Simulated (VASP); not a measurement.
# GaSb in VASP: a series of runs, part 2 of 2

VASP 6.6.1. Earlier steps stand in the parts before.

## (4) Single point, r2SCAN (uniaxial x strain +4.0%)

POSCAR reads:

```
GaSb
1.0
    0.0000000000      3.0658788000      3.0658788000
    3.1885139520      0.0000000000      3.0658788000
    3.1885139520      3.0658788000      0.0000000000
Ga Sb
1 1
Direct
    0.0000000000      0.0000000000      0.0000000000
    0.2500000000      0.2500000000      0.2500000000
```

INCAR.step1 reads:

```
PREC = Accurate ; ENCUT = 520
ISMEAR = -1 ; SIGMA = 0.02
LREAL = F ; LASPH = T
NELM = 60 ; NBANDS = 16
GGA = PE ; ALGO = Normal
EDIFF = 1E-4 ; LWAVE = T
LCHARG = F
```

INCAR.step2 reads:

```
PREC = Accurate ; ENCUT = 520
EDIFF = 1E-6 ; ISMEAR = -1
SIGMA = 0.02 ; LREAL = F
LASPH = T ; NELM = 60
ALGO = Normal ; ISIF = 2
LWAVE = F ; LCHARG = T
METAGGA = R2SCAN ; LMIXTAU = T
LELF = T ; LVHAR = T
NBANDS = 16 ; ISTART = 1
```

KPOINTS reads:

```
regular mesh
0
Gamma
  8 8 8
```

Potentials or basis: VASP PAW PBE potentials, release 64 (Ga_d, Sb).

Command:

```sh
cat potpaw_PBE.64/Ga_d/POTCAR potpaw_PBE.64/Sb/POTCAR > POTCAR
cp INCAR.step1 INCAR
mpirun -np 1 vasp_std > vasp.out
cp INCAR.step2 INCAR
mpirun -np 1 vasp_std > vasp.out
```

OUTCAR:

```text
PREC = Accurate
   ENCUT = 520
   EDIFF = 1E-6
   ISMEAR = -1
   LREAL = F
   LASPH = T
   NELM = 60
   ISIF = 2
   METAGGA = R2SCAN
   ISTART = 1

 ion  position               nearest neighbor table
   1  0.000  0.000  0.000-   2 2.69   2 2.69   2 2.69   2 2.69
   2  0.250  0.250  0.250-   1 2.69   1 2.69   1 2.69   1 2.69

  LATTYP: Found a body centered tetragonal cell.
 ALAT       =     4.3358073796
 C/A-ratio  =     1.4707821049

  Lattice vectors:

 A1 = (   3.1885139520,   0.0000000000,   3.0658788000)
 A2 = (   3.1885139520,   0.0000000000,  -3.0658788000)
 A3 = (  -3.1885139520,   3.0658788000,   0.0000000000)

Analysis of symmetry for initial positions (statically):
=====================================================================
 Subroutine PRICEL returns:
 Original cell was already a primitive cell.

 Routine SETGRP: Setting up the symmetry group for a
 body centered tetragonal supercell.

 Subroutine GETGRP returns: Found  8 space group operations
 (whereof  8 operations were pure point group operations)
 out of a pool of 16 trial point group operations.

The static configuration has the point symmetry D_2d.

Analysis of symmetry for dynamics (positions and initial velocities):
=====================================================================
 Subroutine PRICEL returns:
 Original cell was already a primitive cell.

 Routine SETGRP: Setting up the symmetry group for a
 body centered tetragonal supercell.

 Subroutine GETGRP returns: Found  8 space group operations
 (whereof  8 operations were pure point group operations)
 out of a pool of 16 trial point group operations.

The dynamic configuration has the point symmetry D_2d.

 Subroutine INISYM returns: Found  8 space group operations
 (whereof  8 operations are pure point group operations),
 and found     1 'primitive' translations

----------------------------------------------------------------------------------------

                                     Primitive cell

  volume of cell :      59.9416

  direct lattice vectors                    reciprocal lattice vectors
     0.000000000  3.065878800  3.065878800    -0.156812863  0.163085377  0.163085377
     3.188513952  0.000000000  3.065878800     0.156812863 -0.163085377  0.163085377
     3.188513952  3.065878800  0.000000000     0.156812863  0.163085377 -0.163085377

  length of vectors
     4.335807380  4.423373604  4.423373604     0.278897749  0.278897749  0.278897749

  position of ions in fractional coordinates (direct lattice)
     0.000000000  0.000000000  0.000000000
     0.250000000  0.250000000  0.250000000

  ion indices of the primitive-cell ions
   primitive index   ion index
                 1           1
                 2           2

----------------------------------------------------------------------------------------

 KPOINTS: regular mesh

Automatic generation of k-mesh.
 Grid dimensions read from file:
 generate k-points for:    8    8    8

 Generating k-lattice:

  Cartesian coordinates                     Fractional coordinates (reciprocal lattice)
    -0.019601608  0.020385672  0.020385672     0.125000000  0.000000000  0.000000000
     0.019601608 -0.020385672  0.020385672     0.000000000  0.125000000  0.000000000
     0.019601608  0.020385672 -0.020385672     0.000000000  0.000000000  0.125000000

  Length of vectors
     0.034862219  0.034862219  0.034862219

  Shift w.r.t. Gamma in fractional coordinates (k-lattice)
     0.000000000  0.000000000  0.000000000

 Subroutine IBZKPT returns following result:
 ===========================================

 Found     59 irreducible k-points:

 Following reciprocal coordinates:
            Coordinates               Weight
  0.000000  0.000000  0.000000      1.000000
  0.125000  0.000000  0.000000      8.000000
  0.250000  0.000000  0.000000      8.000000
  0.375000  0.000000  0.000000      8.000000
  0.500000  0.000000  0.000000      4.000000
  0.125000  0.125000  0.000000      4.000000
[... 16 lines left out ...]
  0.250000  0.125000  0.125000      4.000000
  0.375000  0.125000  0.125000      8.000000
 [... further k-points ...]
   k-points           NKPTS =     59   k-points in BZ     NKDIM =     59   number of bands    NBANDS=     16
   number of dos      NEDOS =    301   number of ions     NIONS =      2
   total plane-waves  NPLWV =  41472
   dimension x,y,z NGX =    32 NGY =   36 NGZ =   36
   dimension x,y,z NGXF=    64 NGYF=   72 NGZF=   72
   ions per type =               1   1
   NGX,Y,Z   is equivalent  to a cutoff of  12.27, 13.53, 13.53 a.u.
   NGXF,Y,Z  is equivalent  to a cutoff of  24.54, 27.06, 27.06 a.u.
 SYSTEM =  unknown system
   PREC   = accura    normal or accurate (medium, high low for compatibility)
   ISTART =      1    job   : 0-new  1-cont  2-samecut
   ICHARG =      0    charge: 1-file 2-atom 10-const
   ISPIN  =      1    spin polarized calculation?
   LNONCOLLINEAR =      F non collinear calculations
   LSORBIT =      F    spin-orbit coupling
   LASPH  =      T    aspherical Exc in radial PAW
   ENCUT  =  520.0 eV  38.22 Ry    6.18 a.u.   8.06  8.22  8.22*2*pi/ulx,y,z
   NELM   =     60;   NELMIN=  2; NELMDL=  0     # of ELM steps
   EDIFF  = 0.1E-05   stopping-criterion for ELM
   LREAL  =      F    real-space projection
   EDIFFG = 0.1E-04   stopping-criterion for IOM
   NSW    =      0    number of steps for IOM
   IBRION =     -1    ionic relax: 0-MD 1-quasi-New 2-CG
   NFREE  =      0    steps in history (QN), initial steepest desc. (CG)
   ISIF   =      2    stress and relaxation
   ISYM   =      2    0-nonsym 1-usesym 2-fastsym
   POTIM  = 0.5000    time-step for ionic-motion
   TEBEG  =    0.0;   TEEND  =   0.0 temperature during run
   PSTRESS=    0.0 pullay stress
   NELECT =      18.0000    total number of electrons
   NUPDOWN=      -1.0000    fix difference up-down
   EMIN   =  10.00;   EMAX   =-10.00  energy-range for DOS
   EFERMI =   0.00;   METHOD = LEGACY
   ISMEAR =    -1;   SIGMA  =   0.02  broadening in eV -4-tet -1-fermi 0-gaus
   EFERMI_NEDOS =   21; number of points for ismear=-14 and -15
   IALGO  =     38    algorithm
   IMIX   =      4    mixing-type and parameters
     AMIX     =   0.40;   BMIX     =  1.00
     AMIX_MAG =   1.60;   BMIX_MAG =  1.00
  volume/ion in A,a.u.               =      29.97       202.25
  Fermi-wavevector in a.u.,A,eV,Ry     =   1.096284  2.071676 16.351994  1.201838
  Thomas-Fermi vector in A             =   2.232623
   LORBIT       =      0    0 simple, 1 ext, 2 COOP (PROOUT), +10 PAW based schemes
   METAGGA = R2SCAN    functional components
   LHFCALC =     F    Hartree Fock is set to
   AEXX    =    0.0000 exact exchange contribution
   IVDW    =     0    specifies the selected vdW correction
   LEPSILON=     F    determine dielectric tensor
   LRPA    =     F    only Hartree local field effects (RPA)
 non-spin polarized calculation
  energy-cutoff  :      520.00
  volume of cell :       59.94
 maximum number of plane-waves:      1628
   NGX = 17   NGY = 17   NGZ = 17

 number of electron      17.9999998 magnetization

 Free energy of the ion-electron system (eV)
  ---------------------------------------------------
  ext. energy  EPLUGINS =         0.00000000
  ---------------------------------------------------
  free energy    TOTEN  =       -37.57783993 eV

  energy without entropy =      -37.57769304  energy(sigma->0) =      -37.57776649

 E-fermi :   4.3215     XC(G=0):  -9.5106

 val. band max:        4.3156651547   @ k =   0.0000   0.0000   0.0000
 cond. band min:       4.7807412753   @ k =   0.5000   0.0000   0.0000
 fundamental gap:      0.4650761206
 Fermi energy:         4.3214532457

 k-point     1 :       0.0000    0.0000    0.0000
  band No.  band energies     occupation
      1     -11.1955      2.00000
      2     -11.1902      2.00000
      3     -11.1901      2.00000
      4     -11.1451      2.00000
      5     -11.1398      2.00000
      6      -7.3834      2.00000
[... 8 lines left out ...]
     15      12.8061      0.00000
     16      13.4849      0.00000

 k-point     2 :       0.1250    0.0000    0.0000
  band No.  band energies     occupation
      1     -11.1968      2.00000
      2     -11.1909      2.00000
      3     -11.1885      2.00000
      4     -11.1454      2.00000
      5     -11.1398      2.00000
      6      -7.2237      2.00000
[... 8 lines left out ...]
     15      12.1750      0.00000
     16      12.6563      0.00000
[... 387 lines left out ...]
      5     -11.1393      2.00000
      6      -6.9563      2.00000
[... 8 lines left out ...]
     15      12.2343      0.00000
     16      12.6384      0.00000

 k-point    24 :       0.3750    0.1250    0.1250
  band No.  band energies     occupation
      1     -11.2098      2.00000
      2     -11.1850      2.00000
      3     -11.1829      2.00000
      4     -11.1469      2.00000
      5     -11.1390      2.00000
      6      -6.4264      2.00000
[... 8 lines left out ...]
     15      12.5711      0.00000
     16      14.0580      0.00000

 [... further k-points ...]
[... 5 lines left out ...]
  --------------------------------------------------------------------------------------
  -------------------------------------------------------------------------------------
  Total       -1.1800970     -0.4317040     -0.4317040      0.0000000      0.0000000      0.0000000
  in kB      -31.5427841    -11.5390056    -11.5390056      0.0000000      0.0000000      0.0000000
  external PRESSURE =     -18.2069317 kB  Pullay stress =       0.0000000 kB

 VOLUME and BASIS-vectors are now :
 -----------------------------------------------------------------------------
  energy-cutoff  :      520.00
  volume of cell :       59.94
      direct lattice vectors                 reciprocal lattice vectors
     0.000000000  3.065878800  3.065878800    -0.156812863  0.163085377  0.163085377
     3.188513952  0.000000000  3.065878800     0.156812863 -0.163085377  0.163085377
     3.188513952  3.065878800  0.000000000     0.156812863  0.163085377 -0.163085377

 POSITION                                       TOTAL-FORCE (eV/Angst)
 -----------------------------------------------------------------------------------
      0.00000      0.00000      0.00000         0.000000      0.000000      0.000000
      1.59426      1.53294      1.53294        -0.000000      0.000000      0.000000
 -----------------------------------------------------------------------------------
    total drift:                               -0.000017     -0.000191     -0.000191

  FREE ENERGIE OF THE ION-ELECTRON SYSTEM (eV)
  ---------------------------------------------------
  free  energy   TOTEN  =       -37.5778399310 eV

  energy  without entropy=      -37.5776930406  energy(sigma->0) =      -37.57776649
```

OUTCAR.step1:

```text
PREC = Accurate
   ENCUT = 520
   ISMEAR = -1
   LREAL = F
   LASPH = T
   NELM = 60
[... 675 lines left out ...]
 -----------------------------------------------------------------------------------
      0.00000      0.00000      0.00000        -0.000000     -0.000000     -0.000000
      1.59426      1.53294      1.53294         0.000000      0.000000      0.000000
 -----------------------------------------------------------------------------------
    total drift:                               -0.000004      0.000005      0.000005

  FREE ENERGIE OF THE ION-ELECTRON SYSTEM (eV)
  ---------------------------------------------------
  free  energy   TOTEN  =        -7.3582467609 eV

  energy  without entropy=       -7.3581382229  energy(sigma->0) =       -7.35819249
```

OSZICAR.step1:

```text
N       E                     dE             d eps       ncg     rms          rms(c)
DAV:   1     0.821323716347E+02    0.82132E+02   -0.85782E+03  1896   0.139E+03
DAV:   2    -0.117859807545E+01   -0.83311E+02   -0.80105E+02  2216   0.295E+02
DAV:   3    -0.729694504636E+01   -0.61183E+01   -0.61045E+01  2296   0.644E+01
DAV:   4    -0.740421567625E+01   -0.10727E+00   -0.10726E+00  2368   0.950E+00
DAV:   5    -0.740674907203E+01   -0.25334E-02   -0.25334E-02  2456   0.129E+00    0.300E+00
DAV:   6    -0.736758257756E+01    0.39166E-01   -0.62078E-02  2688   0.377E+00    0.179E+00
DAV:   7    -0.735675177302E+01    0.10831E-01   -0.34572E-02  2264   0.148E+00    0.343E-01
DAV:   8    -0.735771787492E+01   -0.96610E-03   -0.42651E-03  2512   0.729E-01    0.732E-02
DAV:   9    -0.735819479612E+01   -0.47692E-03   -0.63662E-04  2288   0.199E-01    0.302E-02
DAV:  10    -0.735824676085E+01   -0.51965E-04   -0.52231E-05  1984   0.426E-02
   1 F= -.73582468E+01 E0= -.73581925E+01  d E =-.108538E-03
```

Run time: 3.2 min. Hardware: 1 thread of AMD EPYC 7R43 (Zen 3), shared host; peak memory 0.2 GiB.

Results:

- Free energy: -37.5778 eV
- Pressure: -1.8 GPa

Stress tensor (GPa, compression positive):
```
-3.15  0.00  0.00
 0.00 -1.15  0.00
 0.00  0.00 -1.15
```

Levels at points of the mesh, in eV from the Fermi level:
| k point | band 7 | band 8 | band 9 | band 10 | band 11 | band 12 |
| --- | --- | --- | --- | --- | --- | --- |
| (0.00, 0.00, 0.00) | -0.26 | -0.02 | -0.02 | -0.01 | 2.86 | 2.86 |
| (0.50, 0.00, 0.00) | -6.45 | -1.39 | -1.08 | 0.46 | 3.84 | 4.02 |
| (0.50, 0.50, 0.00) | -6.87 | -2.72 | -2.69 | 0.96 | 1.38 | 8.78 |
| (0.00, 0.50, 0.50) | -7.05 | -2.47 | -2.47 | 1.27 | 1.63 | 8.82 |

Caveat: the cell differs from its parent crystal (uniaxial x strain +4.0%); the PAW data sets were made with another functional, which shifts forces and pressure a little; spin-orbit coupling is left out, which moves the levels of the heavy elements.

## (5) Single point, r2SCAN (strain along [111] +4.0%)

POSCAR reads:

```
GaSb
1.0
    0.0817567680      3.1476355680      3.1476355680
    3.1476355680      0.0817567680      3.1476355680
    3.1476355680      3.1476355680      0.0817567680
Ga Sb
1 1
Direct
    0.0014451482      0.0014451482      0.0014451482
    0.2485548518      0.2485548518      0.2485548518
```

INCAR.step1 reads:

```
PREC = Accurate
ENCUT = 520
ISMEAR = -1
SIGMA = 0.02
LREAL = F
LASPH = T
NELM = 80
NBANDS = 16
GGA = PE
ALGO = Normal
EDIFF = 1E-4
LWAVE = T
LCHARG = F
```

INCAR.step2 reads:

```
PREC = Accurate
ENCUT = 520
EDIFF = 1E-7
ISMEAR = -1
SIGMA = 0.02
LREAL = F
LASPH = T
NELM = 80
ALGO = Normal
ISIF = 2
LWAVE = F
LCHARG = T
METAGGA = R2SCAN
LMIXTAU = T
LELF = T
LVHAR = T
NBANDS = 16
ISTART = 1
```

KPOINTS is that of step 4.

Command:

```sh
cat potpaw_PBE.64/Ga_d/POTCAR potpaw_PBE.64/Sb/POTCAR > POTCAR
cp INCAR.step1 INCAR
mpirun -np 1 vasp_std > vasp.out
cp INCAR.step2 INCAR
mpirun -np 1 vasp_std > vasp.out
```

Wall time 5.2 min (1 thread of AMD EPYC 7R43 (Zen 3), shared host); peak memory 0.22 GiB.

The run converged. Its results:

```
Free energy : -37.5720 eV
Pressure    : -1.7 GPa
```

Forces on the atoms (eV/Å):
```
Ga   0.001  0.001  0.001
Sb  -0.001 -0.001 -0.001
```

Stress tensor (GPa, compression positive):
```
-1.75 -1.08 -1.08
-1.08 -1.75 -1.08
-1.08 -1.08 -1.75
```

Levels at points of the mesh, in eV from the Fermi level:
```tsv
k point	band 6	band 7	band 8	band 9	band 10	band 11	band 12	band 13
(0.00, 0.00, 0.00)	-11.72	-0.35	-0.02	-0.02	0.00	2.72	3.00	3.00
(0.50, 0.00, 0.00)	-10.07	-6.46	-1.36	-1.24	0.34	3.79	3.93	6.76
(0.50, 0.50, 0.00)	-9.30	-6.94	-2.77	-2.51	0.98	1.52	8.74	8.77
(0.50, 0.50, 0.50)	-10.27	-6.49	-1.07	-1.07	0.82	4.04	4.04	7.01
```

Caveat: the cell differs from its parent crystal (strain along [111] +4.0%); the PAW data sets were made with another functional, which shifts forces and pressure a little; spin-orbit coupling is left out, which moves the levels of the heavy elements.

## (6) Summary

```csv
level,cell,gap on the mesh (eV),pressure (GPa)
r2SCAN,"a = 4.338, b = 4.338, c = 4.357 Å, angles 59.9, 59.9, 60.3°, 2 atoms",0.32,-0.2
PBE,"a = 4.336, b = 4.336, c = 4.390 Å, angles 59.6, 59.6, 59.2°, 2 atoms",0.04,2.1
r2SCAN,"a = 4.336, b = 4.423, c = 4.423 Å, angles 58.7, 60.7, 60.7°, 2 atoms",-,-1.8
r2SCAN,"a = 4.452 Å, angles 58.3°, 2 atoms",-,-1.7
```

Alike in all rows: task single point; potentials or basis VASP PAW PBE potentials, release 64 (Ga_d, Sb); no spin polarisation; k mesh 8 × 8 × 8; cutoff (eV) 520; smearing fermi-dirac 0.02 eV.

Caveats: spin-orbit coupling is left out, which moves the levels of the heavy elements; the PAW data sets were made with another functional, which shifts forces and pressure a little (some runs).

Absolute energies hang on the potentials; compare differences alone.
